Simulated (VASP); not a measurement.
# Ru (P6_3/mmc) in VASP: single point with PBE+D3(BJ)

Aim: the single point of Ru with PBE+D3(BJ).

Program: VASP 6.6.1. These are calculated values, not measurements. Logs are shortened: lines on timing, memory, paths and dates and some standing lists are left out, and cuts for length are marked.

## (1) The cell of the first run

Symmetry: P6_3/mmc, No. 194, hexagonal system. Conventional cell: a = 2.698 Å, b = 2.698 Å, c = 4.266 Å, α = 90.00°, β = 90.00°, γ = 120.00°. Within 3.5 Å of Ru (site symmetry -6m2) lie 12 Ru at 2.64 to 2.70 Å.

## (2) Single point, PBE+D3(BJ)

The input, INCAR:

```
PREC     = Accurate       # precision mode
ENCUT    = 500            # plane-wave cutoff, eV
EDIFF    = 1E-6           # SCF threshold, eV
ISMEAR   = 0              # smearing method
SIGMA    = 0.1            # smearing width, eV
LREAL    = False          # projectors in reciprocal space
LASPH    = True           # aspherical terms in the spheres
NELM     = 120            # most SCF steps
ALGO     = Normal         # electronic algorithm
ISIF     = 2              # what is computed and relaxed
LWAVE    = False          # write WAVECAR
LCHARG   = False          # write CHGCAR
GGA      = PE             # functional
IVDW     = 12             # dispersion correction
NBANDS   = 21             # bands
GGA_COMPAT= False
```

The input, KPOINTS:

```
Automatic mesh
0
Gamma
  18 18 10
```

The input, POSCAR:

```
Ru
1.0
    2.6975000543      0.0000000000      0.0000000000
   -1.3487500271      2.3361035737      0.0000000000
    0.0000000000      0.0000000000      4.2658172190
Ru
2
Direct
    0.3333333333      0.6666666667      0.2500000000
    0.6666666667      0.3333333333      0.7500000000
```

Potentials or basis: VASP PAW PBE potentials, release 64 (Ru_pv).

Started as:

```console
> cat potpaw_PBE.64/Ru_pv/POTCAR > POTCAR
> mpirun -np 1 vasp_std > vasp.out
```

OUTCAR:

```text
PREC = Accurate
   ENCUT = 500
   EDIFF = 1E-6
   ISMEAR = 0
   LREAL = False
   LASPH = True
   NELM = 120
   ISIF = 2
   GGA = PE
   IVDW = 12
 IVDW          = 12

 ion  position               nearest neighbor table
   1  0.333  0.667  0.250-   2 2.64   2 2.64   2 2.64   2 2.64   2 2.64   2 2.64
   2  0.667  0.333  0.750-   1 2.64   1 2.64   1 2.64   1 2.64   1 2.64   1 2.64

  LATTYP: Found a hexagonal cell.
 ALAT       =     2.6975000543
 C/A-ratio  =     1.5813965276

  Lattice vectors:

 A1 = (   2.6975000543,   0.0000000000,   0.0000000000)
 A2 = (  -1.3487500271,   2.3361035737,   0.0000000000)
 A3 = (   0.0000000000,   0.0000000000,   4.2658172190)

Analysis of symmetry for initial positions (statically):
=====================================================================
 Subroutine PRICEL returns:
 Original cell was already a primitive cell.

 Routine SETGRP: Setting up the symmetry group for a
 hexagonal supercell.

 Subroutine GETGRP returns: Found 24 space group operations
 (whereof 12 operations were pure point group operations)
 out of a pool of 24 trial point group operations.

The static configuration has the point symmetry D_3d.
 The point group associated with its full space group is D_6h.

Analysis of symmetry for dynamics (positions and initial velocities):
=====================================================================
 Subroutine PRICEL returns:
 Original cell was already a primitive cell.

 Routine SETGRP: Setting up the symmetry group for a
 hexagonal supercell.

 Subroutine GETGRP returns: Found 24 space group operations
 (whereof 12 operations were pure point group operations)
 out of a pool of 24 trial point group operations.

The dynamic configuration has the point symmetry D_3d.
 The point group associated with its full space group is D_6h.

 Subroutine INISYM returns: Found 24 space group operations
 (whereof 12 operations are pure point group operations),
 and found     1 'primitive' translations

----------------------------------------------------------------------------------------

                                     Primitive cell

  volume of cell :      26.8816

  direct lattice vectors                    reciprocal lattice vectors
     2.697500054  0.000000000  0.000000000     0.370713616  0.214031606  0.000000000
    -1.348750027  2.336103574  0.000000000     0.000000000  0.428063212  0.000000000
     0.000000000  0.000000000  4.265817219     0.000000000  0.000000000  0.234421671

  length of vectors
     2.697500054  2.697500054  4.265817219     0.428063212  0.428063212  0.234421671

  position of ions in fractional coordinates (direct lattice)
     0.333333333  0.666666667  0.250000000
     0.666666667  0.333333333  0.750000000

  ion indices of the primitive-cell ions
   primitive index   ion index
                 1           1
                 2           2

----------------------------------------------------------------------------------------

 KPOINTS: Automatic mesh

Automatic generation of k-mesh.
 Grid dimensions read from file:
 generate k-points for:   18   18   10

 Generating k-lattice:

  Cartesian coordinates                     Fractional coordinates (reciprocal lattice)
     0.020595201  0.011890645  0.000000000     0.055555556  0.000000000  0.000000000
     0.000000000  0.023781290  0.000000000     0.000000000  0.055555556  0.000000000
     0.000000000  0.000000000  0.023442167     0.000000000  0.000000000  0.100000000

  Length of vectors
     0.023781290  0.023781290  0.023442167

  Shift w.r.t. Gamma in fractional coordinates (k-lattice)
     0.000000000  0.000000000  0.000000000

 Subroutine IBZKPT returns following result:
 ===========================================

 Found    222 irreducible k-points:

 Following reciprocal coordinates:
            Coordinates               Weight
  0.000000  0.000000  0.000000      1.000000
  0.055556 -0.000000  0.000000      6.000000
  0.111111 -0.000000  0.000000      6.000000
  0.166667  0.000000  0.000000      6.000000
  0.222222 -0.000000  0.000000      6.000000
  0.277778  0.000000  0.000000      6.000000
[... 16 lines left out ...]
  0.333333  0.111111  0.000000     12.000000
  0.388889  0.111111  0.000000     12.000000
 [... further k-points ...]
   k-points           NKPTS =    222   k-points in BZ     NKDIM =    222   number of bands    NBANDS=     21
   number of dos      NEDOS =    301   number of ions     NIONS =      2
   total plane-waves  NPLWV =  12800
   dimension x,y,z NGX =    20 NGY =   20 NGZ =   32
   dimension x,y,z NGXF=    40 NGYF=   40 NGZF=   64
   ions per type =               2
   NGX,Y,Z   is equivalent  to a cutoff of  12.33, 12.33, 12.47 a.u.
   NGXF,Y,Z  is equivalent  to a cutoff of  24.65, 24.65, 24.94 a.u.
 SYSTEM =  unknown system
   PREC   = accura    normal or accurate (medium, high low for compatibility)
   ISTART =      0    job   : 0-new  1-cont  2-samecut
   ICHARG =      2    charge: 1-file 2-atom 10-const
   ISPIN  =      1    spin polarized calculation?
   LNONCOLLINEAR =      F non collinear calculations
   LSORBIT =      F    spin-orbit coupling
   LASPH  =      T    aspherical Exc in radial PAW
   ENCUT  =  500.0 eV  36.75 Ry    6.06 a.u.   4.92  4.92  7.78*2*pi/ulx,y,z
   NELM   =    120;   NELMIN=  2; NELMDL= -5     # of ELM steps
   EDIFF  = 0.1E-05   stopping-criterion for ELM
   LREAL  =      F    real-space projection
   EDIFFG = 0.1E-04   stopping-criterion for IOM
   NSW    =      0    number of steps for IOM
   IBRION =     -1    ionic relax: 0-MD 1-quasi-New 2-CG
   NFREE  =      0    steps in history (QN), initial steepest desc. (CG)
   ISIF   =      2    stress and relaxation
   ISYM   =      2    0-nonsym 1-usesym 2-fastsym
   POTIM  = 0.5000    time-step for ionic-motion
   TEBEG  =    0.0;   TEEND  =   0.0 temperature during run
   PSTRESS=    0.0 pullay stress
   NELECT =      28.0000    total number of electrons
   NUPDOWN=      -1.0000    fix difference up-down
   EMIN   =  10.00;   EMAX   =-10.00  energy-range for DOS
   EFERMI =   0.00;   METHOD = LEGACY
   ISMEAR =     0;   SIGMA  =   0.10  broadening in eV -4-tet -1-fermi 0-gaus
   EFERMI_NEDOS =   21; number of points for ismear=-14 and -15
   IALGO  =     38    algorithm
   IMIX   =      4    mixing-type and parameters
     AMIX     =   0.40;   BMIX     =  1.00
     AMIX_MAG =   1.60;   BMIX_MAG =  1.00
  volume/ion in A,a.u.               =      13.44        90.70
  Fermi-wavevector in a.u.,A,eV,Ry     =   1.659494  3.135988 37.469342  2.753919
  Thomas-Fermi vector in A             =   2.746893
   LORBIT       =      0    0 simple, 1 ext, 2 COOP (PROOUT), +10 PAW based schemes
   GGA     = PE    functional components
   LHFCALC =     F    Hartree Fock is set to
   AEXX    =    0.0000 exact exchange contribution
   IVDW    =    12    specifies the selected vdW correction
   LEPSILON=     F    determine dielectric tensor
   LRPA    =     F    only Hartree local field effects (RPA)
 non-spin polarized calculation
 Gauss-broadening in eV      SIGMA  =   0.10
  energy-cutoff  :      500.00
  volume of cell :       26.88
 maximum number of plane-waves:       699
 NGX is ok and might be reduce to    20

 number of electron      28.0000003 magnetization

 Free energy of the ion-electron system (eV)
  ---------------------------------------------------
  ext. energy  EPLUGINS =         0.00000000
  ---------------------------------------------------
  free energy    TOTEN  =       -18.45612339 eV

  energy without entropy =      -18.44713857  energy(sigma->0) =      -18.45163098

 E-fermi :  13.0191     XC(G=0): -14.1821

 val. band max:       13.0176469746   @ k =   0.1667   0.1111   0.3000
 cond. band min:      13.0294577985   @ k =   0.0000   0.0000   0.2000
 fundamental gap:      0.0118108239
 Fermi energy:        13.0190533945

 k-point     1 :       0.0000    0.0000    0.0000
  band No.  band energies     occupation
      1     -30.6623      2.00000
      2     -29.6967      2.00000
      3     -29.6967      2.00000
      4     -29.5206      2.00000
      5     -29.5206      2.00000
      6     -29.4787      2.00000
[... 13 lines left out ...]
     20      23.4371      0.00000
     21      23.5241      0.00000

 k-point     2 :       0.0556   -0.0000    0.0000
  band No.  band energies     occupation
      1     -30.6514      2.00000
      2     -29.7200      2.00000
      3     -29.7046      2.00000
      4     -29.5449      2.00000
      5     -29.5237      2.00000
      6     -29.4837      2.00000
[... 13 lines left out ...]
     20      23.4370      0.00000
     21      23.5131      0.00000

 k-point     3 :       0.1111   -0.0000    0.0000
  band No.  band energies     occupation
      1     -30.6193      2.00000
      2     -29.7870      2.00000
      3     -29.7270      2.00000
      4     -29.6144      2.00000
      5     -29.5331      2.00000
      6     -29.4989      2.00000
[... 13 lines left out ...]
     20      23.4371      0.00000
     21      23.4855      0.00000

 k-point     4 :       0.1667    0.0000    0.0000
  band No.  band energies     occupation
      1     -30.5680      2.00000
      2     -29.8898      2.00000
      3     -29.7603      2.00000
      4     -29.7189      2.00000
      5     -29.5482      2.00000
      6     -29.5243      2.00000
[... 13 lines left out ...]
     20      23.4370      0.00000
     21      23.4616      0.00000

 k-point     5 :       0.2222   -0.0000    0.0000
  band No.  band energies     occupation
      1     -30.5006      2.00000
      2     -30.0159      2.00000
      3     -29.8440      2.00000
      4     -29.8001      2.00000
      5     -29.5677      2.00000
      6     -29.5598      2.00000
[... 13 lines left out ...]
     20      23.4370      0.00000
     21      23.4501      0.00000

 k-point     6 :       0.2778    0.0000    0.0000
  band No.  band energies     occupation
      1     -30.4217      2.00000
      2     -30.1500      2.00000
      3     -29.9737      2.00000
      4     -29.8412      2.00000
      5     -29.6047      2.00000
      6     -29.5893      2.00000
[... 13 lines left out ...]
     20      23.4369      0.00000
     21      23.4446      0.00000

 k-point     7 :       0.3333    0.0000    0.0000
  band No.  band energies     occupation
      1     -30.3371      2.00000
      2     -30.2758      2.00000
      3     -30.0925      2.00000
      4     -29.8790      2.00000
      5     -29.6572      2.00000
      6     -29.6102      2.00000
[... 13 lines left out ...]
     20      23.4365      0.00000
     21      23.4388      0.00000
[... 291 lines left out ...]
      1     -30.4728      2.00000
      2     -30.0238      2.00000
      3     -29.9498      2.00000
      4     -29.7701      2.00000
      5     -29.6054      2.00000
      6     -29.5752      2.00000
[... 13 lines left out ...]
     20      23.4370      0.00000
     21      23.4496      0.00000

 k-point    21 :       0.2222    0.1111    0.0000
  band No.  band energies     occupation
      1     -30.3957      2.00000
      2     -30.1446      2.00000
      3     -30.0423      2.00000
      4     -29.8334      2.00000
      5     -29.6356      2.00000
      6     -29.6202      2.00000
[... 13 lines left out ...]
     20      23.4369      0.00000
     21      23.4463      0.00000

 k-point    22 :       0.2778    0.1111    0.0000
  band No.  band energies     occupation
      1     -30.3127      2.00000
      2     -30.2618      2.00000
      3     -30.1232      2.00000
      4     -29.8936      2.00000
      5     -29.6730      2.00000
      6     -29.6628      2.00000
[... 13 lines left out ...]
     20      23.4364      0.00000
     21      23.4402      0.00000

 k-point    23 :       0.3333    0.1111    0.0000
  band No.  band energies     occupation
      1     -30.3576      2.00000
      2     -30.2316      2.00000
      3     -30.1879      2.00000
      4     -29.9422      2.00000
      5     -29.7293      2.00000
      6     -29.6846      2.00000
[... 13 lines left out ...]
     20      23.4368      0.00000
     21      23.9510      0.00000

 k-point    24 :       0.3889    0.1111    0.0000
  band No.  band energies     occupation
      1     -30.4199      2.00000
      2     -30.2301      2.00000
      3     -30.1659      2.00000
      4     -29.9733      2.00000
      5     -29.7788      2.00000
      6     -29.6988      2.00000
[... 13 lines left out ...]
     20      23.4363      0.00000
     21      24.2929      0.00000

 [... further k-points ...]

------------------------ aborting loop because EDIFF is reached ----------------------------------------

 Edisp (eV)   -1.26134

 E8    (eV) :    -0.5755

  FORCE on cell =-STRESS in cart. coord.  units (eV):
  Direction    XX          YY          ZZ          XY          YZ          ZX
  --------------------------------------------------------------------------------------
  -------------------------------------------------------------------------------------
  Total      -0.00208    -0.00208    -0.00174    -0.00000     0.00000     0.00000
  in kB      -0.12381    -0.12381    -0.10393    -0.00000     0.00000     0.00000
  external pressure =       -0.12 kB  Pullay stress =        0.00 kB

 VOLUME and BASIS-vectors are now :
 -----------------------------------------------------------------------------
  energy-cutoff  :      500.00
  volume of cell :       26.88
      direct lattice vectors                 reciprocal lattice vectors
     2.697500054  0.000000000  0.000000000     0.370713616  0.214031606  0.000000000
    -1.348750027  2.336103574  0.000000000     0.000000000  0.428063212  0.000000000
     0.000000000  0.000000000  4.265817219     0.000000000  0.000000000  0.234421671

 POSITION                                       TOTAL-FORCE (eV/Angst)
 -----------------------------------------------------------------------------------
     -0.00000      1.55740      1.06645         0.000000      0.000000      0.000000
      1.34875      0.77870      3.19936        -0.000000      0.000000      0.000000
 -----------------------------------------------------------------------------------
    total drift:                                0.000000     -0.000000      0.000000

  FREE ENERGIE OF THE ION-ELECTRON SYSTEM (eV)
  ---------------------------------------------------
  free  energy   TOTEN  =       -19.7174644108 eV

  energy  without entropy=      -19.7084795943  energy(sigma->0) =      -19.71297200
```

It took 1.8 min on 1 thread of Intel Xeon 8481C, shared host; peak memory 0.22 GiB.

What came out:

```yaml
Free_energy: -19.7175 eV
Pressure: 0.0 GPa
Band_gap_on_the_k_mesh: zero (bands 14 and 15 overlap by 3.18 eV)
Dispersion_energy_per_atom: -0.631 eV
```
